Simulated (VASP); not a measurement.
Write the native input for VASP 6.6.1 that does the following.

```
Task                   : single point
Functional             : r2SCAN
Potentials or basis    : VASP PAW PBE potentials, release 64 (Rb_sv, F, V_sv)
Cutoff                 : 520 eV
k mesh                 : 4 × 3 × 1
Occupations            : methfessel-paxton, width 0.0234 eV
Spin                   : collinear spin
Starting moments       : [0.0, 0.02, -0.03, -0.04, 2.45] μB
Hubbard terms          : V d U = 1.31 eV
Dipole correction      : no
Further INCAR settings : ALGO = Normal; EDIFF = 1e-06; NBANDS = 34
```

RbVF3, a slab with vacuum:

```xyz
5
Lattice="-4.2342 0.0000 0.0000 0.0030 5.8453 0.0000 0.0000 0.0000 -15.7449" Properties=species:S:1:pos:R:3 pbc="T T T"
Rb   -0.0688    3.5796  -13.5330
F     0.0001    0.8577  -13.6170
F    -1.9059    5.0432  -14.9715
F    -2.1525    2.0571  -15.1194
V    -2.1152    0.7490  -13.4632
```

One way to write it, as run:

POSCAR

```
RbVF3
1.0
   -4.2341700000      0.0000000000      0.0000000000
    0.0029740000      5.8453220000      0.0000000000
    0.0000000000      0.0000000000    -15.7448950000
Rb F V
1 3 1
Direct
    0.0166760000      0.6123850000      0.8595170000
    0.0000740000      0.1467370000      0.8648500000
    0.4507260000      0.8627760000      0.9508820000
    0.5086040000      0.3519160000      0.9602730000
    0.4996540000      0.1281370000      0.8550860000
```

INCAR.step1

```
PREC = Accurate ; ENCUT = 520
ISMEAR = 0 ; SIGMA = 0.0234
LREAL = False ; LASPH = True
NELM = 150 ; ISPIN = 2
MAGMOM = 0 0.02 -0.03 -0.04 2.45 ; LMAXMIX = 4
LDAU = True ; LDAUTYPE = 2
LDAUL = -1 -1 2 ; LDAUU = 0 0 1.31
LDAUJ = 0 0 0 ; NBANDS = 34
GGA = PE ; ALGO = Normal
EDIFF = 1E-4 ; LWAVE = True
LCHARG = False
```

INCAR.step2

```
PREC = Accurate ; ENCUT = 520
EDIFF = 1E-6 ; ISMEAR = 1
SIGMA = 0.0234 ; LREAL = False
LASPH = True ; NELM = 150
ALGO = Normal ; ISIF = 2
LWAVE = False ; LCHARG = False
ISPIN = 2 ; MAGMOM = 0 0.02 -0.03 -0.04 2.45
LORBIT = 10 ; LMAXMIX = 4
LDAU = True ; LDAUTYPE = 2
LDAUL = -1 -1 2 ; LDAUU = 0 0 1.31
LDAUJ = 0 0 0 ; LDAUPRINT = 1
METAGGA = R2SCAN ; LMIXTAU = True
NBANDS = 34 ; ISTART = 1
```

KPOINTS

```
regular mesh
0
Gamma
  4 3 1
```

Potentials or basis: VASP PAW PBE potentials, release 64 (Rb_sv, F, V_sv).

Launch:

```bash
$ cat potpaw_PBE.64/Rb_sv/POTCAR potpaw_PBE.64/F/POTCAR potpaw_PBE.64/V_sv/POTCAR > POTCAR
$ cp INCAR.step1 INCAR
$ mpirun -np 1 vasp_std > vasp.out
$ cp INCAR.step2 INCAR
$ mpirun -np 1 vasp_std > vasp.out
```

Results of the run:

```yaml
Largest_force: 5.731 eV/Å
Band_gap_on_the_k_mesh: 0.61 eV (least direct gap 0.96 eV)
Net_moment: 3.00 μB per cell
Site_moments: Rb +0.00; F +0.02, -0.03 (each value once); V +2.64 μB
Valence_electrons_inside_the_program's_atomic_spheres: Rb 7.36; F 6.11, 6.05 (each value once); V 11.19
```

Caveat: there is no dipole correction, which matters where the two faces differ; semilocal functionals underestimate gaps, and a narrow one can read as zero; the PAW data sets were made with another functional, which shifts forces and pressure a little.

Run time: 9.4 min on 1 thread of Intel(R) Xeon(R) 6975P-C (Granite Rapids) (shared host), peak memory 0.72 GiB.
